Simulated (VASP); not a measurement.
C, 2 atoms in the cell. It takes space group Fd-3m (No. 227, cubic). Conventional cell: a = 3.567 Å, b = 3.567 Å, c = 3.567 Å, α = 90.00°, β = 90.00°, γ = 90.00°. C (site symmetry -43m) has 4 C at 1.54 Å within 2.1 Å. 

* Program: VASP 6.6.1
* Task: relaxation of cell and atoms
* Functional: PBE
* Potentials or basis: VASP PAW PBE potentials, release 64 (C)
* Cutoff: 600 eV
* k mesh: 9 × 9 × 9
* Occupations: gaussian, width 0.01 eV
* Spin: no spin polarisation
* Dipole correction: no
* Further INCAR settings: ALGO = Normal; EDIFF = 1e-07; IBRION = 2; EDIFFG = -0.03; NSW = 100; ISIF = 3

Potentials or basis: VASP PAW PBE potentials, release 64 (C).

Command:

```bash
$ cat potpaw_PBE.64/C/POTCAR > POTCAR
$ mpirun -np 1 vasp_std > vasp.out
```

Hardware: 1 thread of AMD EPYC 7R43 64-Core Processor (Zen 3), with other jobs on the host.

Problem. How long does it take, and how much memory?

Solution. It took 6.2 s on 1 thread of AMD EPYC 7R43 64-Core Processor (Zen 3), on a shared host, peak memory 0.08 GiB. Counts: scf iterations 22, k points 35, ion steps 3.
